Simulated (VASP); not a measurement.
# Ru (P6_3/mmc) in VASP: further runs, part 2 of 2

VASP 6.6.1. Earlier steps stand in the parts before.

## Step 3: Single point, r2SCAN (13.08 Å³/atom)

This run uses another cell than the first one, of 13.08 Å³/atom.

File POSCAR:

```
Ru
1.0
    2.6738073739      0.0000000000      0.0000000000
   -1.3369036869      2.3155851106      0.0000000000
    0.0000000000      0.0000000000      4.2267978060
Ru
2
Direct
    0.3333333333      0.6666666667      0.2500000000
    0.6666666667      0.3333333333      0.7500000000
```

File INCAR.step1:

```
PREC = Accurate
ENCUT = 520
ISMEAR = 0
SIGMA = 0.1
LREAL = False
LASPH = True
NELM = 60
NBANDS = 21
GGA = PE
ALGO = Normal
EDIFF = 1E-4
LWAVE = True
LCHARG = False
```

File INCAR.step2:

```
PREC = Accurate
ENCUT = 520
EDIFF = 1E-6
ISMEAR = 0
SIGMA = 0.1
LREAL = False
LASPH = True
NELM = 60
ALGO = Normal
ISIF = 2
LWAVE = False
LCHARG = False
METAGGA = R2SCAN
LMIXTAU = True
NBANDS = 21
ISTART = 1
```

File KPOINTS:

```
Automatic mesh
0
Gamma
  18 18 10
```

Potentials or basis: VASP PAW PBE potentials, release 64 (Ru_pv).

Command:

```bash
> cat potpaw_PBE.64/Ru_pv/POTCAR > POTCAR
> cp INCAR.step1 INCAR
> mpirun -np 1 vasp_std > vasp.out
> cp INCAR.step2 INCAR
> mpirun -np 1 vasp_std > vasp.out
```

OUTCAR:

```text
PREC = Accurate
   ENCUT = 520
   EDIFF = 1E-6
   ISMEAR = 0
   LREAL = False
   LASPH = True
   NELM = 60
   ISIF = 2
   METAGGA = R2SCAN
   ISTART = 1

 ion  position               nearest neighbor table
   1  0.333  0.667  0.250-   2 2.62   2 2.62   2 2.62   2 2.62   2 2.62   2 2.62
   2  0.667  0.333  0.750-   1 2.62   1 2.62   1 2.62   1 2.62   1 2.62   1 2.62

  LATTYP: Found a hexagonal cell.
 ALAT       =     2.6738073739
 C/A-ratio  =     1.5808161228

  Lattice vectors:

 A1 = (   2.6738073739,   0.0000000000,   0.0000000000)
 A2 = (  -1.3369036869,   2.3155851106,   0.0000000000)
 A3 = (   0.0000000000,   0.0000000000,   4.2267978060)

Analysis of symmetry for initial positions (statically):
=====================================================================
 Subroutine PRICEL returns:
 Original cell was already a primitive cell.

 Routine SETGRP: Setting up the symmetry group for a
 hexagonal supercell.

 Subroutine GETGRP returns: Found 24 space group operations
 (whereof 12 operations were pure point group operations)
 out of a pool of 24 trial point group operations.

The static configuration has the point symmetry D_3d.
 The point group associated with its full space group is D_6h.

Analysis of symmetry for dynamics (positions and initial velocities):
=====================================================================
 Subroutine PRICEL returns:
 Original cell was already a primitive cell.

 Routine SETGRP: Setting up the symmetry group for a
 hexagonal supercell.

 Subroutine GETGRP returns: Found 24 space group operations
 (whereof 12 operations were pure point group operations)
 out of a pool of 24 trial point group operations.

The dynamic configuration has the point symmetry D_3d.
 The point group associated with its full space group is D_6h.

 Subroutine INISYM returns: Found 24 space group operations
 (whereof 12 operations are pure point group operations),
 and found     1 'primitive' translations

----------------------------------------------------------------------------------------

                                     Primitive cell

  volume of cell :      26.1699

  direct lattice vectors                    reciprocal lattice vectors
     2.673807374  0.000000000  0.000000000     0.373998520  0.215928146  0.000000000
    -1.336903687  2.315585111  0.000000000     0.000000000  0.431856292  0.000000000
     0.000000000  0.000000000  4.226797806     0.000000000  0.000000000  0.236585719

  length of vectors
     2.673807374  2.673807374  4.226797806     0.431856292  0.431856292  0.236585719

  position of ions in fractional coordinates (direct lattice)
     0.333333333  0.666666667  0.250000000
     0.666666667  0.333333333  0.750000000

  ion indices of the primitive-cell ions
   primitive index   ion index
                 1           1
                 2           2

----------------------------------------------------------------------------------------

 KPOINTS: Automatic mesh

Automatic generation of k-mesh.
 Grid dimensions read from file:
 generate k-points for:   18   18   10

 Generating k-lattice:

  Cartesian coordinates                     Fractional coordinates (reciprocal lattice)
     0.020777696  0.011996008  0.000000000     0.055555556 -0.000000000  0.000000000
     0.000000000  0.023992016  0.000000000     0.000000000  0.055555556  0.000000000
     0.000000000  0.000000000  0.023658572     0.000000000  0.000000000  0.100000000

  Length of vectors
     0.023992016  0.023992016  0.023658572

  Shift w.r.t. Gamma in fractional coordinates (k-lattice)
     0.000000000  0.000000000  0.000000000

 Subroutine IBZKPT returns following result:
 ===========================================

 Found    222 irreducible k-points:

 Following reciprocal coordinates:
            Coordinates               Weight
  0.000000  0.000000  0.000000      1.000000
  0.055556  0.000000  0.000000      6.000000
  0.111111  0.000000  0.000000      6.000000
  0.166667  0.000000  0.000000      6.000000
  0.222222 -0.000000  0.000000      6.000000
  0.277778  0.000000  0.000000      6.000000
[... 16 lines left out ...]
  0.333333  0.111111  0.000000     12.000000
  0.388889  0.111111  0.000000     12.000000
 [... further k-points ...]
   k-points           NKPTS =    222   k-points in BZ     NKDIM =    222   number of bands    NBANDS=     21
   number of dos      NEDOS =    301   number of ions     NIONS =      2
   total plane-waves  NPLWV =  12800
   dimension x,y,z NGX =    20 NGY =   20 NGZ =   32
   dimension x,y,z NGXF=    40 NGYF=   40 NGZF=   64
   ions per type =               2
   NGX,Y,Z   is equivalent  to a cutoff of  12.44, 12.44, 12.59 a.u.
   NGXF,Y,Z  is equivalent  to a cutoff of  24.87, 24.87, 25.17 a.u.
 SYSTEM =  unknown system
   PREC   = accura    normal or accurate (medium, high low for compatibility)
   ISTART =      1    job   : 0-new  1-cont  2-samecut
   ICHARG =      0    charge: 1-file 2-atom 10-const
   ISPIN  =      1    spin polarized calculation?
   LNONCOLLINEAR =      F non collinear calculations
   LSORBIT =      F    spin-orbit coupling
   LASPH  =      T    aspherical Exc in radial PAW
   ENCUT  =  520.0 eV  38.22 Ry    6.18 a.u.   4.97  4.97  7.86*2*pi/ulx,y,z
   NELM   =     60;   NELMIN=  2; NELMDL=  0     # of ELM steps
   EDIFF  = 0.1E-05   stopping-criterion for ELM
   LREAL  =      F    real-space projection
[... 7 lines left out ...]
   TEBEG  =    0.0;   TEEND  =   0.0 temperature during run
   PSTRESS=    0.0 pullay stress
   NELECT =      28.0000    total number of electrons
   NUPDOWN=      -1.0000    fix difference up-down
   EMIN   =  10.00;   EMAX   =-10.00  energy-range for DOS
   EFERMI =   0.00;   METHOD = LEGACY
   ISMEAR =     0;   SIGMA  =   0.10  broadening in eV -4-tet -1-fermi 0-gaus
   EFERMI_NEDOS =   21; number of points for ismear=-14 and -15
   IALGO  =     38    algorithm
   IMIX   =      4    mixing-type and parameters
     AMIX     =   0.40;   BMIX     =  1.00
     AMIX_MAG =   1.60;   BMIX_MAG =  1.00
  volume/ion in A,a.u.               =      13.08        88.30
  Fermi-wavevector in a.u.,A,eV,Ry     =   1.674403  3.164163 38.145651  2.803626
  Thomas-Fermi vector in A             =   2.759205
   LORBIT       =      0    0 simple, 1 ext, 2 COOP (PROOUT), +10 PAW based schemes
   METAGGA = R2SCAN    functional components
   LHFCALC =     F    Hartree Fock is set to
   AEXX    =    0.0000 exact exchange contribution
   IVDW    =     0    specifies the selected vdW correction
   LEPSILON=     F    determine dielectric tensor
   LRPA    =     F    only Hartree local field effects (RPA)
 non-spin polarized calculation
 Gauss-broadening in eV      SIGMA  =   0.10
  energy-cutoff  :      520.00
  volume of cell :       26.17
 maximum number of plane-waves:       732
 NGX is ok and might be reduce to    20

 number of electron      27.9999992 magnetization

 Free energy of the ion-electron system (eV)
  ---------------------------------------------------
  ext. energy  EPLUGINS =         0.00000000
  ---------------------------------------------------
  free energy    TOTEN  =       -50.82288063 eV

  energy without entropy =      -50.81447573  energy(sigma->0) =      -50.81867818

 E-fermi :  13.4082     XC(G=0): -15.6710

 val. band max:       13.3965178322   @ k =   0.1667   0.0000   0.4000
 cond. band min:      13.4085364084   @ k =   0.1667   0.1111   0.3000
 fundamental gap:      0.0120185762
 Fermi energy:        13.4082195983

 k-point     1 :       0.0000    0.0000    0.0000
  band No.  band energies     occupation
      1     -31.8270      2.00000
      2     -30.6919      2.00000
      3     -30.6919      2.00000
      4     -30.4861      2.00000
      5     -30.4861      2.00000
      6     -30.4341      2.00000
[... 13 lines left out ...]
     20      21.8410      0.00000
     21      24.7449      0.00000

 k-point     2 :       0.0556    0.0000    0.0000
  band No.  band energies     occupation
      1     -31.8142      2.00000
      2     -30.7195      2.00000
      3     -30.7012      2.00000
      4     -30.5150      2.00000
      5     -30.4898      2.00000
      6     -30.4400      2.00000
[... 520 lines left out ...]
 k-point    24 :       0.3889    0.1111    0.0000
  band No.  band energies     occupation
      1     -31.5459      2.00000
      2     -31.3210      2.00000
      3     -31.2419      2.00000
      4     -31.0172      2.00000
      5     -30.7868      2.00000
      6     -30.6946      2.00000
[... 13 lines left out ...]
     20      21.8412      0.00000
     21      25.5226      0.00000

 [... further k-points ...]

------------------------ aborting loop because EDIFF is reached ----------------------------------------

  FORCE on cell =-STRESS in cart. coord.  units (eV):
  Direction    XX          YY          ZZ          XY          YZ          ZX
  --------------------------------------------------------------------------------------
  -------------------------------------------------------------------------------------
  Total        2.0903708      2.0903708      2.1200405      0.0000000      0.0000000     -0.0000000
  in kB      127.9768985    127.9768985    129.7933356      0.0000000      0.0000000     -0.0000000
  external PRESSURE =     128.5823776 kB  Pullay stress =       0.0000000 kB

 VOLUME and BASIS-vectors are now :
 -----------------------------------------------------------------------------
  energy-cutoff  :      520.00
  volume of cell :       26.17
      direct lattice vectors                 reciprocal lattice vectors
     2.673807374  0.000000000  0.000000000     0.373998520  0.215928146  0.000000000
    -1.336903687  2.315585111  0.000000000     0.000000000  0.431856292  0.000000000
     0.000000000  0.000000000  4.226797806     0.000000000  0.000000000  0.236585719

 POSITION                                       TOTAL-FORCE (eV/Angst)
 -----------------------------------------------------------------------------------
     -0.00000      1.54372      1.05670        -0.000000      0.000000      0.000000
      1.33690      0.77186      3.17010         0.000000     -0.000000      0.000000
 -----------------------------------------------------------------------------------
    total drift:                               -0.000000      0.000000     -0.000000

  FREE ENERGIE OF THE ION-ELECTRON SYSTEM (eV)
  ---------------------------------------------------
  free  energy   TOTEN  =       -50.8228806336 eV

  energy  without entropy=      -50.8144757273  energy(sigma->0) =      -50.81867818
```

It took 12 min on 1 thread of AMD EPYC 7R13, shared host; peak memory 0.19 GiB.

What came out:

- Free energy: -50.8229 eV
- Pressure: 12.9 GPa
- Band gap on the k mesh: zero (bands 14 and 15 overlap by 3.44 eV)

Stress tensor (GPa, compression positive):
```
12.80  0.00  0.00
 0.00 12.80  0.00
 0.00  0.00 12.98
```

Caveat: the cell stands under pressure; the PAW data sets were made with another functional, which shifts forces and pressure a little.
